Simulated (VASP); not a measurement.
# K2ZrS3 (P1) in VASP: single point with PBEsol

Aim: the single point of K2ZrS3 with PBEsol.

All numbers are computed with VASP 6.6.1; they aren't measurements. Logs are shortened: lines on timing, memory, paths and dates and some standing lists are left out, and cuts for length are marked.

## (1) The cell of the first run

The typed cell holds 12 atoms: a = 14.669 Å, b = 6.306 Å, c = 7.566 Å, α = 114.61°, β = 118.98°, γ = 30.75°.

## (2) Single point, PBEsol

INCAR reads:

```
ALGO = Normal
EDIFF = 1E-6
ENCUT = 500
GGA = PS
GGA_COMPAT = F
ISIF = 2
ISMEAR = -1
LASPH = T
LCHARG = T
LELF = T
LREAL = F
LVHAR = T
LWAVE = F
NBANDS = 60
NELM = 120
PREC = Accurate
SIGMA = 0.05
```

KPOINTS reads:

```
k-points
0
Gamma
  2 4 4
```

POSCAR reads:

```
K2ZrS3
1.0
   13.3097193402     -5.5697341893      2.6484349334
    6.0673058569      0.9165565658      1.4547951338
   -4.8002392030      0.9301733777      5.7742187980
K Zr S
4 2 6
Direct
    0.3389072140      0.4124553744      0.8547512573
    0.1615141790      0.4124673003      0.1451530644
    0.8388953870      0.4124831713      0.8547464661
    0.6615281755      0.4124426936      0.1451568973
    0.0003295120      0.3473997658      0.4999598042
    0.5003237275      0.3473996201      0.4999451473
    0.5002025843      0.9793967516      0.4999469404
    0.3145638819      0.9217744962      0.7569131341
    0.1861425161     -0.0783357655      0.2429863175
    1.0002153295      0.9793810388      0.4999584399
    0.8145569945      0.9217814198      0.7569116925
    0.6861530908     -0.0783540627      0.2429862192
```

Potentials or basis: VASP PAW PBE potentials, release 64 (K_sv, Zr_sv, S).

Command:

```bash
$ cat potpaw_PBE.64/K_sv/POTCAR potpaw_PBE.64/Zr_sv/POTCAR potpaw_PBE.64/S/POTCAR > POTCAR
$ mpirun -np 1 vasp_std > vasp.out
```

OUTCAR:

```text
EDIFF = 1E-6
   ENCUT = 500
   GGA = PS
   ISIF = 2
   ISMEAR = -1
   LASPH = T
   LREAL = F
   NELM = 120
   PREC = Accurate

 ion  position               nearest neighbor table
   1  0.339  0.412  0.855-   7 3.03  10 3.03   8 3.16   9 3.18  12 3.18   8 3.28   3 3.75   3 3.75

   2  0.162  0.412  0.145-  10 3.03   7 3.03   9 3.16  11 3.18   8 3.18   9 3.28   4 3.75   4 3.75

   3  0.839  0.412  0.855-  10 3.03   7 3.04  11 3.16  12 3.18   9 3.18  11 3.28   1 3.75   1 3.75

   4  0.662  0.412  0.145-   7 3.03  10 3.03  12 3.16   8 3.18  11 3.18  12 3.28   2 3.75   2 3.75

   5  0.000  0.347  0.500-  10 2.32   9 2.57   8 2.57  11 2.57  12 2.57   6 3.75   6 3.75
   6  0.500  0.347  0.500-   7 2.32  12 2.57  11 2.57   8 2.57   9 2.57   5 3.75   5 3.75
   7  0.500  0.979  0.500-   6 2.32   1 3.03   4 3.03   2 3.03   3 3.04
   8  0.315  0.922  0.757-   5 2.57   6 2.57   1 3.16   4 3.18   2 3.18   1 3.28
   9  0.186  0.922  0.243-   5 2.57   6 2.57   2 3.16   1 3.18   3 3.18   2 3.28
  10  0.000  0.979  0.500-   5 2.32   3 3.03   2 3.03   4 3.03   1 3.03
  11  0.815  0.922  0.757-   6 2.57   5 2.57   3 3.16   2 3.18   4 3.18   3 3.28
  12  0.686  0.922  0.243-   6 2.57   5 2.57   4 3.16   3 3.18   1 3.18   4 3.28

  LATTYP: Found a triclinic cell.
 ALAT       =     7.5663149317
 B/A-ratio  =     1.8185039636
 C/A-ratio  =     0.8334629745
 COS(alpha) =     0.0001144206
 COS(beta)  =     0.4164654267
 COS(gamma) =     0.7741199380

  Lattice vectors:

 A1 = (   4.8002392030,  -0.9301733777,  -5.7742187980)
 A2 = (   2.3580649227,   4.6259439997, -12.7420773956)
 A3 = (   6.0673058569,   0.9165565658,   1.4547951338)

Analysis of symmetry for initial positions (statically):
=====================================================================
 Subroutine PRICEL returns:
 Original cell was already a primitive cell.

 Routine SETGRP: Setting up the symmetry group for a
 triclinic supercell.

 Subroutine GETGRP returns: Found  1 space group operations
 (whereof  1 operations were pure point group operations)
 out of a pool of  2 trial point group operations.

The static configuration has the point symmetry C_1 .

Analysis of symmetry for dynamics (positions and initial velocities):
=====================================================================
 Subroutine PRICEL returns:
 Original cell was already a primitive cell.

 Routine SETGRP: Setting up the symmetry group for a
 triclinic supercell.

 Subroutine GETGRP returns: Found  1 space group operations
 (whereof  1 operations were pure point group operations)
 out of a pool of  2 trial point group operations.

The dynamic configuration has the point symmetry C_1 .

 Subroutine INISYM returns: Found  1 space group operations
 (whereof  1 operations are pure point group operations),
 and found     1 'primitive' translations

----------------------------------------------------------------------------------------

                                     Primitive cell

  volume of cell :     313.0539

  direct lattice vectors                    reciprocal lattice vectors
    13.309719340 -5.569734189  2.648434933     0.012583094 -0.134217525  0.032081817
     6.067305857  0.916556566  1.454795134     0.110601946  0.286105238  0.045856995
    -4.800239203  0.930173378  5.774218798    -0.033637222 -0.010522311  0.146915261

  length of vectors
    14.669177736  6.306243349  7.566314932     0.138570998  0.310148128  0.151083671

  position of ions in fractional coordinates (direct lattice)
     0.338907214  0.412455374  0.854751257
     0.161514179  0.412467300  0.145153064
     0.838895387  0.412483171  0.854746466
     0.661528176  0.412442694  0.145156897
     0.000329512  0.347399766  0.499959804
     0.500323728  0.347399620  0.499945147
     0.500202584  0.979396752  0.499946940
     0.314563882  0.921774496  0.756913134
     0.186142516  0.921664234  0.242986317
     0.000215330  0.979381039  0.499958440
     0.814556995  0.921781420  0.756911692
     0.686153091  0.921645937  0.242986219

  ion indices of the primitive-cell ions
   primitive index   ion index
                 1           1
                 2           2
                 3           3
                 4           4
                 5           5
                 6           6
                 7           7
                 8           8
                 9           9
                10          10
                11          11
                12          12

----------------------------------------------------------------------------------------

 KPOINTS: k-points

Automatic generation of k-mesh.
 Grid dimensions read from file:
 generate k-points for:    2    4    4

 Generating k-lattice:

  Cartesian coordinates                     Fractional coordinates (reciprocal lattice)
     0.006291547 -0.067108763  0.016040909     0.500000000  0.000000000  0.000000000
     0.027650486  0.071526309  0.011464249    -0.000000000  0.250000000  0.000000000
    -0.008409305 -0.002630578  0.036728815    -0.000000000 -0.000000000  0.250000000

  Length of vectors
     0.069285499  0.077537032  0.037770918

  Shift w.r.t. Gamma in fractional coordinates (k-lattice)
     0.000000000  0.000000000  0.000000000

 Subroutine IBZKPT returns following result:
 ===========================================

 Found     20 irreducible k-points:

 Following reciprocal coordinates:
            Coordinates               Weight
  0.000000  0.000000  0.000000      1.000000
  0.500000 -0.000000  0.000000      1.000000
  0.000000  0.250000  0.000000      2.000000
  0.500000  0.250000  0.000000      2.000000
  0.000000  0.500000  0.000000      1.000000
  0.500000  0.500000  0.000000      1.000000
[... 12 lines left out ...]
  0.000000  0.500000  0.500000      1.000000
  0.500000  0.500000  0.500000      1.000000
   k-points           NKPTS =     20   k-points in BZ     NKDIM =     20   number of bands    NBANDS=     60
   number of dos      NEDOS =    301   number of ions     NIONS =     12
   total plane-waves  NPLWV = 290304
   dimension x,y,z NGX =   108 NGY =   48 NGZ =   56
   dimension x,y,z NGXF=   216 NGYF=   96 NGZF=  112
   ions per type =               4   2   6
   NGX,Y,Z   is equivalent  to a cutoff of  12.24, 12.65, 12.30 a.u.
   NGXF,Y,Z  is equivalent  to a cutoff of  24.48, 25.31, 24.61 a.u.
 SYSTEM =  unknown system
   PREC   = accura    normal or accurate (medium, high low for compatibility)
   ISTART =      0    job   : 0-new  1-cont  2-samecut
   ICHARG =      2    charge: 1-file 2-atom 10-const
   ISPIN  =      1    spin polarized calculation?
   LNONCOLLINEAR =      F non collinear calculations
   LSORBIT =      F    spin-orbit coupling
   LASPH  =      T    aspherical Exc in radial PAW
   ENCUT  =  500.0 eV  36.75 Ry    6.06 a.u.  26.75 11.50 13.80*2*pi/ulx,y,z
   NELM   =    120;   NELMIN=  2; NELMDL= -5     # of ELM steps
   EDIFF  = 0.1E-05   stopping-criterion for ELM
   LREAL  =      F    real-space projection
   EDIFFG = 0.1E-04   stopping-criterion for IOM
   NSW    =      0    number of steps for IOM
   IBRION =     -1    ionic relax: 0-MD 1-quasi-New 2-CG
   NFREE  =      0    steps in history (QN), initial steepest desc. (CG)
   ISIF   =      2    stress and relaxation
   ISYM   =      2    0-nonsym 1-usesym 2-fastsym
   POTIM  = 0.5000    time-step for ionic-motion
   TEBEG  =    0.0;   TEEND  =   0.0 temperature during run
   PSTRESS=    0.0 pullay stress
   NELECT =      96.0000    total number of electrons
   NUPDOWN=      -1.0000    fix difference up-down
   EMIN   =  10.00;   EMAX   =-10.00  energy-range for DOS
   EFERMI =   0.00;   METHOD = LEGACY
   ISMEAR =    -1;   SIGMA  =   0.05  broadening in eV -4-tet -1-fermi 0-gaus
   EFERMI_NEDOS =   21; number of points for ismear=-14 and -15
   IALGO  =     38    algorithm
   IMIX   =      4    mixing-type and parameters
     AMIX     =   0.40;   BMIX     =  1.00
     AMIX_MAG =   1.60;   BMIX_MAG =  1.00
  volume/ion in A,a.u.               =      26.09       176.05
  Fermi-wavevector in a.u.,A,eV,Ry     =   1.103974  2.086209 16.582220  1.218759
  Thomas-Fermi vector in A             =   2.240440
   LORBIT       =      0    0 simple, 1 ext, 2 COOP (PROOUT), +10 PAW based schemes
   GGA     = PS    functional components
   LHFCALC =     F    Hartree Fock is set to
   AEXX    =    0.0000 exact exchange contribution
   IVDW    =     0    specifies the selected vdW correction
   LEPSILON=     F    determine dielectric tensor
   LRPA    =     F    only Hartree local field effects (RPA)
 non-spin polarized calculation
  energy-cutoff  :      500.00
  volume of cell :      313.05
 maximum number of plane-waves:      7972
 NGX is ok and might be reduce to   108
   NGX = 53   NGY = 23   NGZ = 27

 number of electron      95.9999999 magnetization

 Free energy of the ion-electron system (eV)
  ---------------------------------------------------
  ext. energy  EPLUGINS =         0.00000000
  ---------------------------------------------------
  free energy    TOTEN  =       -66.43229909 eV

  energy without entropy =      -66.43229908  energy(sigma->0) =      -66.43229908

 E-fermi :   2.8071     XC(G=0):  -8.8709

 val. band max:        1.8904571381   @ k =   0.0000   0.0000   0.5000
 cond. band min:       3.6606632078   @ k =   0.0000   0.0000   0.5000
 fundamental gap:      1.7702060696
 Fermi energy:         2.8070730021

 k-point     1 :       0.0000    0.0000    0.0000
  band No.  band energies     occupation
      1     -46.3542      2.00000
      2     -46.3469      2.00000
      3     -26.7364      2.00000
      4     -26.7183      2.00000
      5     -26.7017      2.00000
      6     -26.7006      2.00000
[... 52 lines left out ...]
     59       7.3683      0.00000
     60       7.5203      0.00000

 k-point     2 :       0.5000   -0.0000    0.0000
  band No.  band energies     occupation
      1     -46.3506      2.00000
      2     -46.3505      2.00000
      3     -26.7207      2.00000
      4     -26.7207      2.00000
      5     -26.7079      2.00000
      6     -26.7079      2.00000
[... 52 lines left out ...]
     59       7.1599      0.00000
     60       7.1600      0.00000

 k-point     3 :       0.0000    0.2500    0.0000
  band No.  band energies     occupation
      1     -46.3506      2.00000
      2     -46.3505      2.00000
      3     -26.7191      2.00000
      4     -26.7185      2.00000
      5     -26.7100      2.00000
      6     -26.7094      2.00000
[... 1060 lines left out ...]
     59       7.3970      0.00000
     60       7.5343      0.00000

 k-point    20 :       0.5000    0.5000    0.5000
  band No.  band energies     occupation
      1     -46.3506      2.00000
      2     -46.3505      2.00000
      3     -26.7148      2.00000
      4     -26.7148      2.00000
      5     -26.7136      2.00000
      6     -26.7136      2.00000
[... 52 lines left out ...]
     59       7.6060      0.00000
     60       7.6061      0.00000

------------------------ aborting loop because EDIFF is reached ----------------------------------------

  FORCE on cell =-STRESS in cart. coord.  units (eV):
  Direction    XX          YY          ZZ          XY          YZ          ZX
  --------------------------------------------------------------------------------------
  -------------------------------------------------------------------------------------
  Total        0.1430440      0.1613239      0.2218516     -0.0183329      0.0038517     -0.0256122
  in kB        0.7320846      0.8256392      1.1354134     -0.0938260      0.0197128     -0.1310805
  external PRESSURE =       0.8977124 kB  Pullay stress =       0.0000000 kB

 VOLUME and BASIS-vectors are now :
 -----------------------------------------------------------------------------
  energy-cutoff  :      500.00
  volume of cell :      313.05
      direct lattice vectors                 reciprocal lattice vectors
    13.309719340 -5.569734189  2.648434933     0.012583094 -0.134217525  0.032081817
     6.067305857  0.916556566  1.454795134     0.110601946  0.286105238  0.045856995
    -4.800239203  0.930173378  5.774218798    -0.033637222 -0.010522311  0.146915261

 POSITION                                       TOTAL-FORCE (eV/Angst)
 -----------------------------------------------------------------------------------
      2.91024     -0.71452      6.43313        -0.002645     -0.000579      0.006333
      3.95550     -0.38652      1.86596         0.000197      0.000250     -0.006817
      9.56514     -3.49930      7.75733        -0.002735     -0.000721      0.006261
     10.61038     -3.17149      3.19020         0.000172      0.000386     -0.006769
     -0.28776      0.78163      3.39315         0.008719      0.000984      0.001871
      6.36709     -2.00322      4.71726         0.008861      0.000967      0.002134
     10.19999     -1.42329      5.63638        -0.011073     -0.001860     -0.002689
      6.14608     -0.20312      6.54468         0.001543      0.000239      0.003745
      6.90313      0.03401      3.23688         0.003313      0.000681     -0.002686
      3.54515      1.36151      4.31224        -0.011160     -0.001675     -0.002631
     12.80090     -2.98794      7.86888         0.001649      0.000325      0.003803
     13.55802     -2.75093      4.56109         0.003159      0.001005     -0.002553
 -----------------------------------------------------------------------------------
    total drift:                                0.000244      0.000005      0.000046

  FREE ENERGIE OF THE ION-ELECTRON SYSTEM (eV)
  ---------------------------------------------------
  free  energy   TOTEN  =       -66.4322990907 eV

  energy  without entropy=      -66.4322990779  energy(sigma->0) =      -66.43229908
```

Wall time 9.3 min (1 thread of AMD EPYC 9R45 (Zen 5), shared host); peak memory 0.74 GiB.

What came out:

```
Free energy            : -66.4323 eV
Pressure               : 0.1 GPa
Largest force          : 0.012 eV/Å
Band gap on the k mesh : 1.77 eV
```

Forces in eV/Å, atoms in the order of the input:
```
K   -0.003 -0.001  0.006
K    0.000  0.000 -0.007
K   -0.003 -0.001  0.006
K    0.000  0.000 -0.007
Zr   0.009  0.001  0.002
Zr   0.009  0.001  0.002
S   -0.011 -0.002 -0.003
S    0.002  0.000  0.004
S    0.003  0.001 -0.003
S   -0.011 -0.002 -0.003
S    0.002  0.000  0.004
S    0.003  0.001 -0.003
```

Caveat: the k points lie up to 0.49 Å⁻¹ apart; the PAW data sets were made with another functional, which shifts forces and pressure a little.
